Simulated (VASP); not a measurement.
# Li5Si in VASP: further runs

The runs below take Li5Si through single point, with r2SCAN.

Program: VASP 6.6.1. These are calculated values, not measurements. Logs are shortened: lines on timing, memory, paths and dates and some standing lists are left out, and cuts for length are marked.

## (1) The cell of the first run

The cell holds a slab with vacuum, 6 atoms: a = 3.477 Å, b = 3.477 Å, c = 25.954 Å, α = 90.00°, β = 90.00°, γ = 90.00°.

## (2) Single point, r2SCAN

The input, POSCAR:

```
Li5Si
1.0
    3.4770929272      0.0000000000      0.0000000000
    0.0000000000      3.4770929272      0.0000000000
    0.0000000000      0.0000000000     25.9541858545
Li Si
5 1
Direct
    0.5000000000      0.5000000000      0.3275001592
    0.0000000000      0.0000000000      0.3944853644
    0.5000000000      0.5000000000      0.4625336773
    0.0000000000      0.0000000000      0.5291090563
    0.5000000000      0.5000000000      0.6063768814
    0.5000000000      0.5000000000      0.7057443190
```

The input, INCAR.step1:

```
PREC = Accurate ; ENCUT = 520
ISMEAR = 0 ; SIGMA = 0.1
LREAL = F ; LASPH = T
NELM = 80 ; LDIPOL = T
IDIPOL = 3 ; DIPOL = 0.5 0.5 0.504
NBANDS = 18 ; GGA = PE
ALGO = Normal ; EDIFF = 1E-4
LWAVE = T ; LCHARG = F
```

The input, INCAR.step2:

```
PREC = Accurate ; ENCUT = 520
EDIFF = 1E-6 ; ISMEAR = 0
SIGMA = 0.1 ; LREAL = F
LASPH = T ; NELM = 80
ALGO = Normal ; ISIF = 2
LWAVE = F ; LCHARG = F
LDIPOL = T ; IDIPOL = 3
DIPOL = 0.5 0.5 0.504 ; METAGGA = R2SCAN
LMIXTAU = T ; NBANDS = 18
ISTART = 1
```

The input, KPOINTS:

```
Automatic mesh
0
Gamma
  8 8 1
```

Potentials or basis: VASP PAW PBE potentials, release 64 (Li_sv, Si).

Run with:

```sh
$ cat potpaw_PBE.64/Li_sv/POTCAR potpaw_PBE.64/Si/POTCAR > POTCAR
$ cp INCAR.step1 INCAR
$ mpirun -np 1 vasp_std > vasp.out
$ cp INCAR.step2 INCAR
$ mpirun -np 1 vasp_std > vasp.out
```

OUTCAR:

```text
PREC = Accurate
   ENCUT = 520
   EDIFF = 1E-6
   ISMEAR = 0
   LREAL = F
   LASPH = T
   NELM = 80
   ISIF = 2
   METAGGA = R2SCAN
   ISTART = 1

 ion  position               nearest neighbor table
   1  0.500  0.500  0.328-
   2  0.000  0.000  0.394-
   3  0.500  0.500  0.463-
   4  0.000  0.000  0.529-
   5  0.500  0.500  0.606-   6 2.58
   6  0.500  0.500  0.706-   5 2.58

  LATTYP: Found a simple tetragonal cell.
 ALAT       =     3.4770929272
 C/A-ratio  =     7.4643348331

  Lattice vectors:

 A1 = (   3.4770929272,   0.0000000000,   0.0000000000)
 A2 = (   0.0000000000,   3.4770929272,   0.0000000000)
 A3 = (   0.0000000000,   0.0000000000,  25.9541858545)

Analysis of symmetry for initial positions (statically):
=====================================================================
 Subroutine PRICEL returns:
 Original cell was already a primitive cell.

 Routine SETGRP: Setting up the symmetry group for a
 simple tetragonal supercell.

 Subroutine GETGRP returns: Found  8 space group operations
 (whereof  8 operations were pure point group operations)
 out of a pool of 16 trial point group operations.

The static configuration has the point symmetry C_4v.

Analysis of symmetry for dynamics (positions and initial velocities):
=====================================================================
 Subroutine PRICEL returns:
 Original cell was already a primitive cell.

 Routine SETGRP: Setting up the symmetry group for a
 simple tetragonal supercell.

 Subroutine GETGRP returns: Found  8 space group operations
 (whereof  8 operations were pure point group operations)
 out of a pool of 16 trial point group operations.

The dynamic configuration has the point symmetry C_4v.

 Subroutine INISYM returns: Found  8 space group operations
 (whereof  8 operations are pure point group operations),
 and found     1 'primitive' translations

----------------------------------------------------------------------------------------

                                     Primitive cell

  volume of cell :     313.7907

  direct lattice vectors                    reciprocal lattice vectors
     3.477092927  0.000000000  0.000000000     0.287596570  0.000000000  0.000000000
     0.000000000  3.477092927  0.000000000     0.000000000  0.287596570  0.000000000
     0.000000000  0.000000000 25.954185855     0.000000000  0.000000000  0.038529430

  length of vectors
     3.477092927  3.477092927 25.954185855     0.287596570  0.287596570  0.038529430

  position of ions in fractional coordinates (direct lattice)
     0.500000000  0.500000000  0.327500159
     0.000000000  0.000000000  0.394485364
     0.500000000  0.500000000  0.462533677
     0.000000000  0.000000000  0.529109056
     0.500000000  0.500000000  0.606376881
     0.500000000  0.500000000  0.705744319

  ion indices of the primitive-cell ions
   primitive index   ion index
                 1           1
                 2           2
                 3           3
                 4           4
                 5           5
                 6           6

----------------------------------------------------------------------------------------

 KPOINTS: Automatic mesh

Automatic generation of k-mesh.
 Grid dimensions read from file:
 generate k-points for:    8    8    1

 Generating k-lattice:

  Cartesian coordinates                     Fractional coordinates (reciprocal lattice)
     0.035949571  0.000000000  0.000000000     0.125000000  0.000000000  0.000000000
     0.000000000  0.035949571  0.000000000     0.000000000  0.125000000  0.000000000
     0.000000000  0.000000000  0.038529430     0.000000000  0.000000000  1.000000000

  Length of vectors
     0.035949571  0.035949571  0.038529430

  Shift w.r.t. Gamma in fractional coordinates (k-lattice)
     0.000000000  0.000000000  0.000000000

 Subroutine IBZKPT returns following result:
 ===========================================

 Found     15 irreducible k-points:

 Following reciprocal coordinates:
            Coordinates               Weight
  0.000000  0.000000  0.000000      1.000000
  0.125000  0.000000  0.000000      4.000000
  0.250000  0.000000  0.000000      4.000000
  0.375000  0.000000  0.000000      4.000000
  0.500000  0.000000  0.000000      2.000000
  0.125000  0.125000  0.000000      4.000000
  0.250000  0.125000  0.000000      8.000000
  0.375000  0.125000  0.000000      8.000000
  0.500000  0.125000  0.000000      4.000000
  0.250000  0.250000  0.000000      4.000000
  0.375000  0.250000  0.000000      8.000000
  0.500000  0.250000  0.000000      4.000000
  0.375000  0.375000  0.000000      4.000000
  0.500000  0.375000  0.000000      4.000000
  0.500000  0.500000  0.000000      1.000000
   k-points           NKPTS =     15   k-points in BZ     NKDIM =     15   number of bands    NBANDS=     18
   number of dos      NEDOS =    301   number of ions     NIONS =      6
   total plane-waves  NPLWV = 153664
   dimension x,y,z NGX =    28 NGY =   28 NGZ =  196
   dimension x,y,z NGXF=    56 NGYF=   56 NGZF=  392
   ions per type =               5   1
   NGX,Y,Z   is equivalent  to a cutoff of  13.39, 13.39, 12.55 a.u.
   NGXF,Y,Z  is equivalent  to a cutoff of  26.77, 26.77, 25.11 a.u.
 SYSTEM =  unknown system
   PREC   = accura    normal or accurate (medium, high low for compatibility)
   ISTART =      1    job   : 0-new  1-cont  2-samecut
   ICHARG =      0    charge: 1-file 2-atom 10-const
   ISPIN  =      1    spin polarized calculation?
   LNONCOLLINEAR =      F non collinear calculations
   LSORBIT =      F    spin-orbit coupling
   LASPH  =      T    aspherical Exc in radial PAW
   ENCUT  =  520.0 eV  38.22 Ry    6.18 a.u.   6.47  6.47 48.26*2*pi/ulx,y,z
   NELM   =     80;   NELMIN=  2; NELMDL=  0     # of ELM steps
   EDIFF  = 0.1E-05   stopping-criterion for ELM
   LREAL  =      F    real-space projection
[... 7 lines left out ...]
   TEBEG  =    0.0;   TEEND  =   0.0 temperature during run
   PSTRESS=    0.0 pullay stress
   NELECT =      19.0000    total number of electrons
   NUPDOWN=      -1.0000    fix difference up-down
   EMIN   =  10.00;   EMAX   =-10.00  energy-range for DOS
   EFERMI =   0.00;   METHOD = LEGACY
   ISMEAR =     0;   SIGMA  =   0.10  broadening in eV -4-tet -1-fermi 0-gaus
   EFERMI_NEDOS =   21; number of points for ismear=-14 and -15
   IALGO  =     38    algorithm
   IMIX   =      4    mixing-type and parameters
     AMIX     =   0.40;   BMIX     =  1.00
     AMIX_MAG =   1.60;   BMIX_MAG =  1.00
  volume/ion in A,a.u.               =      52.30       352.93
  Fermi-wavevector in a.u.,A,eV,Ry     =   0.642855  1.214819  5.622770  0.413262
  Thomas-Fermi vector in A             =   1.709662
   LORBIT       =      0    0 simple, 1 ext, 2 COOP (PROOUT), +10 PAW based schemes
   METAGGA = R2SCAN    functional components
   LHFCALC =     F    Hartree Fock is set to
   AEXX    =    0.0000 exact exchange contribution
   IVDW    =     0    specifies the selected vdW correction
   LEPSILON=     F    determine dielectric tensor
   LRPA    =     F    only Hartree local field effects (RPA)
 non-spin polarized calculation
 Gauss-broadening in eV      SIGMA  =   0.10
  energy-cutoff  :      520.00
  volume of cell :      313.79
 maximum number of plane-waves:      8529
 NGX is ok and might be reduce to    28

 number of electron      19.0000046 magnetization

 dipolmoment           0.000000      0.000000      0.137656 electrons x Angstroem

 Free energy of the ion-electron system (eV)
  ---------------------------------------------------
  ext. energy  EPLUGINS =         0.00000000
  ---------------------------------------------------
  free energy    TOTEN  =       -17.47358525 eV

  energy without entropy =      -17.46342413  energy(sigma->0) =      -17.46850469

 E-fermi :  -1.8082     XC(G=0):  -3.9742

 val. band max:       -1.8579144094   @ k =   0.2500   0.1250   0.0000
 cond. band min:      -1.7750460283   @ k =   0.5000   0.0000   0.0000
 fundamental gap:      0.0828683812
 Fermi energy:        -1.8082022197

 k-point     1 :       0.0000    0.0000    0.0000
  band No.  band energies     occupation
      1     -50.7405      2.00000
      2     -50.2050      2.00000
      3     -50.1835      2.00000
      4     -49.9901      2.00000
      5     -49.9715      2.00000
      6      -9.6948      2.00000
[... 10 lines left out ...]
     17       3.4233      0.00000
     18       4.0429      0.00000

 k-point     2 :       0.1250    0.0000    0.0000
  band No.  band energies     occupation
      1     -50.7402      2.00000
      2     -50.2046      2.00000
      3     -50.1834      2.00000
      4     -49.9896      2.00000
      5     -49.9716      2.00000
      6      -9.5437      2.00000
[... 10 lines left out ...]
     17       3.1377      0.00000
     18       3.6116      0.00000

 k-point     3 :       0.2500    0.0000    0.0000
  band No.  band energies     occupation
      1     -50.7397      2.00000
      2     -50.2037      2.00000
      3     -50.1832      2.00000
      4     -49.9881      2.00000
      5     -49.9721      2.00000
      6      -9.1221      2.00000
[... 10 lines left out ...]
     17       2.8033      0.00000
     18       3.5630      0.00000

 k-point     4 :       0.3750    0.0000    0.0000
  band No.  band energies     occupation
      1     -50.7392      2.00000
      2     -50.2029      2.00000
      3     -50.1829      2.00000
      4     -49.9865      2.00000
      5     -49.9728      2.00000
      6      -8.5685      2.00000
[... 186 lines left out ...]
      4     -49.9849      2.00000
      5     -49.9721      2.00000
      6      -7.4460      2.00000
[... 10 lines left out ...]
     17       2.1678      0.00000
     18       3.2286      0.00000

 k-point    14 :       0.5000    0.3750    0.0000
  band No.  band energies     occupation
      1     -50.7379      2.00000
      2     -50.2013      2.00000
      3     -50.1817      2.00000
      4     -49.9846      2.00000
      5     -49.9719      2.00000
      6      -7.1440      2.00000
[... 10 lines left out ...]
     17       2.4922      0.00000
     18       2.5261      0.00000

 k-point    15 :       0.5000    0.5000    0.0000
  band No.  band energies     occupation
      1     -50.7377      2.00000
      2     -50.2011      2.00000
      3     -50.1815      2.00000
      4     -49.9844      2.00000
      5     -49.9717      2.00000
      6      -6.8414      2.00000
[... 10 lines left out ...]
     17       1.7603      0.00000
     18       1.7603      0.00000

------------------------ aborting loop because EDIFF is reached ----------------------------------------

 vacuum level on the upper side and lower side of the slab       (xc-potential included)         1.010        -1.003

  FORCE on cell =-STRESS in cart. coord.  units (eV):
  Direction    XX          YY          ZZ          XY          YZ          ZX
  --------------------------------------------------------------------------------------
  -------------------------------------------------------------------------------------
  Total       -4.2665887     -4.2665887     -0.0775425      0.0000000      0.0000000      0.0000000
  in kB      -21.7846888    -21.7846888     -0.3959224      0.0000000      0.0000000      0.0000000
  external PRESSURE =     -14.6551000 kB  Pullay stress =       0.0000000 kB

 VOLUME and BASIS-vectors are now :
 -----------------------------------------------------------------------------
  energy-cutoff  :      520.00
  volume of cell :      313.79
      direct lattice vectors                 reciprocal lattice vectors
     3.477092927  0.000000000  0.000000000     0.287596570  0.000000000  0.000000000
     0.000000000  3.477092927  0.000000000     0.000000000  0.287596570  0.000000000
     0.000000000  0.000000000 25.954185855     0.000000000  0.000000000  0.038529430

 POSITION                                       TOTAL-FORCE (eV/Angst)
 -----------------------------------------------------------------------------------
      1.73855      1.73855      8.50000         0.000000      0.000000     -0.048768
      0.00000      0.00000     10.23855         0.000000      0.000000      0.105417
      1.73855      1.73855     12.00469         0.000000     -0.000000     -0.011699
      0.00000      0.00000     13.73259         0.000000      0.000000     -0.048028
      1.73855      1.73855     15.73802         0.000000      0.000000      0.020837
      1.73855      1.73855     18.31702         0.000000      0.000000     -0.017760
 -----------------------------------------------------------------------------------
    total drift:                                0.000000      0.000000      0.046023

  FREE ENERGIE OF THE ION-ELECTRON SYSTEM (eV)
  ---------------------------------------------------
  free  energy   TOTEN  =       -17.4735852523 eV

  energy  without entropy=      -17.4634241334  energy(sigma->0) =      -17.46850469

 vacuum level on the upper side and lower side of the slab         3.341         1.281
```

Wall time 9.3 min (1 thread of Intel Xeon 6975P-C (Granite Rapids), shared host); peak memory 0.41 GiB.

What came out:

```
Free energy            : -17.4736 eV
Largest force          : 0.105 eV/Å
Band gap on the k mesh : zero (an odd number of electrons rules out a gap without spin polarisation)
```

Forces on the atoms (eV/Å):
```
Li   0.000  0.000 -0.049
Li   0.000  0.000  0.105
Li   0.000  0.000 -0.012
Li   0.000  0.000 -0.048
Li   0.000  0.000  0.021
Si   0.000  0.000 -0.018
```

Caveat: the cutoff is under 1.25 times the usual one of these potentials, so pressure, stress and relaxed cells hold a basis-set (Pulay) error; the PAW data sets were made with another functional, which shifts forces and pressure a little.

## (3) Single point, r2SCAN

The input, POSCAR:

```
Li5Si
1.0
    3.4770929272      0.0000000000      0.0000000000
    0.0000000000      3.4770929272      0.0000000000
    0.0000000000      0.0000000000     25.9541858545
Li Si
5 1
Direct
    0.5000000000      0.5000000000      0.3275001592
    0.0000000000      0.0000000000      0.3944853644
    0.5000000000      0.5000000000      0.4576073262
    0.0000000000      0.0000000000      0.5303238222
    0.5000000000      0.5000000000      0.6014985877
    0.0000000000      0.0000000000      0.6332821563
```

The input, INCAR.step1:

```
  ALGO = Normal
  DIPOL = 0.5 0.5 0.491
  EDIFF = 1E-4
  ENCUT = 520
  GGA = PE
  IDIPOL = 3
  ISMEAR = 0
  LASPH = True
  LCHARG = False
  LDIPOL = True
  LREAL = False
  LWAVE = True
  NBANDS = 18
  NELM = 60
  PREC = Accurate
  SIGMA = 0.1
```

The input, INCAR.step2:

```
  ALGO = Normal
  DIPOL = 0.5 0.5 0.491
  EDIFF = 1E-6
  ENCUT = 520
  IDIPOL = 3
  ISIF = 2
  ISMEAR = 0
  ISTART = 1
  LASPH = True
  LCHARG = True
  LDIPOL = True
  LELF = True
  LMIXTAU = True
  LREAL = False
  LVACPOTAV = True
  LVHAR = True
  LWAVE = False
  METAGGA = R2SCAN
  NBANDS = 18
  NELM = 60
  PREC = Accurate
  SIGMA = 0.1
```

The input, KPOINTS:

```
k-points
0
Gamma
  8 8 1
```

Potentials or basis: VASP PAW PBE potentials, release 64 (Li_sv, Si).

Run with:

```sh
$ cat potpaw_PBE.64/Li_sv/POTCAR potpaw_PBE.64/Si/POTCAR > POTCAR
$ cp INCAR.step1 INCAR
$ mpirun -np 1 vasp_std > vasp.out
$ cp INCAR.step2 INCAR
$ mpirun -np 1 vasp_std > vasp.out
```

Run time: 7.5 min. Hardware: 1 thread of Intel Xeon 6975P-C (Granite Rapids), shared host; peak memory 0.43 GiB.

Results (log left out):

```
Free energy            : -18.9673 eV
Largest force          : 0.066 eV/Å
Band gap on the k mesh : zero (an odd number of electrons rules out a gap without spin polarisation)
```

Forces on the atoms (eV/Å):
```
Li   0.000  0.000 -0.016
Li   0.000  0.000  0.066
Li   0.000  0.000 -0.022
Li   0.000  0.000  0.006
Li   0.000  0.000 -0.020
Si   0.000  0.000 -0.014
```

Levels at points of the mesh, in eV from the Fermi level:
```
           k point  band 6  band 7  band 8  band 9  band 10  band 11  band 12  band 13  band 14  band 15
(0.00, 0.00, 0.00)   -8.43   -3.57   -2.69   -1.56    -0.01     1.91     2.31     2.31     3.08     4.09
(0.50, 0.00, 0.00)   -7.13   -2.82   -1.01   -0.99    -0.44    -0.03     0.11     2.58     3.77     3.94
(0.50, 0.50, 0.00)   -5.33   -2.19   -2.19    0.66     0.66     1.17     2.25     2.25     3.22     3.43
```

Caveat: the cutoff is under 1.25 times the usual one of these potentials, so pressure, stress and relaxed cells hold a basis-set (Pulay) error; the PAW data sets were made with another functional, which shifts forces and pressure a little.

The gap in the log of VASP goes by the Fermi energy; the results here count the filled bands.